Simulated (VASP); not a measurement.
Write the native input for VASP 6.6.1 that does the following.

```yaml
Task: relaxation of cell and atoms
Functional: r2SCAN
Potentials_or_basis: VASP PAW PBE potentials, release 64 (Zn, S)
Cutoff: 550 eV
k_mesh: 8 × 8 × 8
Occupations: gaussian, width 0.01 eV
Spin: no spin polarisation
Dipole_correction: no
Further_INCAR_settings: ALGO = Normal; EDIFF = 1e-07; IBRION = 2; EDIFFG = -0.001; NSW = 80; ISIF = 3
```

The system is ZnS.

```
Zn S
1.0
     0.00000    2.69453    2.69453
     2.69453    0.00000    2.69453
     2.69453    2.69453    0.00000
Zn S
1 1
Direct
  0.25000 0.25000 0.25000
  0.00000 0.00000 0.00000
```

These files were run (other wordings do the same):

POSCAR

```
ZnS
1.0
    0.0000000000      2.6945314680      2.6945314680
    2.6945314680      0.0000000000      2.6945314680
    2.6945314680      2.6945314680      0.0000000000
Zn S
1 1
Direct
    0.2500000000      0.2500000000      0.2500000000
    0.0000000000      0.0000000000      0.0000000000
```

INCAR.step1

```
  PREC = Accurate
  ENCUT = 550
  ISMEAR = 0
  SIGMA = 0.01
  LREAL = F
  LASPH = T
  NELM = 120
  GGA = PE
  ALGO = Normal
  EDIFF = 1E-5
  LWAVE = T
  LCHARG = F
  GGA_COMPAT = F
  IBRION = 2
  ISIF = 3
  EDIFFG = -0.005
  NELMIN = 4
  NSW = 100
```

INCAR.step2

```
  PREC = Accurate
  ENCUT = 550
  EDIFF = 1E-7
  ISMEAR = 0
  SIGMA = 0.01
  LREAL = F
  LASPH = T
  NELM = 120
  ALGO = Normal
  ISIF = 3
  LWAVE = F
  LCHARG = F
  METAGGA = R2SCAN
  LMIXTAU = T
  IBRION = 2
  NSW = 80
  EDIFFG = -0.001
  ISTART = 1
  GGA_COMPAT = F
  NELMIN = 4
```

KPOINTS

```
Automatic mesh
0
Gamma
  8 8 8
```

Potentials or basis: VASP PAW PBE potentials, release 64 (Zn, S).

Launch:

```console
$ cat potpaw_PBE.64/Zn/POTCAR potpaw_PBE.64/S/POTCAR > POTCAR
$ cp INCAR.step1 INCAR
$ mpirun -np 1 vasp_std > vasp.out
$ cp INCAR.step2 INCAR
$ mpirun -np 1 vasp_std > vasp.out
```

Results of the run:

```
Relaxed volume                        : 19.57 Å³/atom
Relaxed cell                          : a = 3.811 Å, b = 3.811 Å, c = 3.811 Å, α = 60.00°, β = 60.00°, γ = 60.00°
Space group after relaxing (to 0.1 Å) : F-43m (No. 216)
Ionic steps                           : 3
Pressure after relaxing               : 0.0 GPa
Band gap on the k mesh                : 2.71 eV
```

Caveat: the PAW data sets were made with another functional, which shifts forces and pressure a little.

It took 2.3 min on 1 thread of Intel Xeon 8481C, with other jobs on the host, peak memory 0.18 GiB.
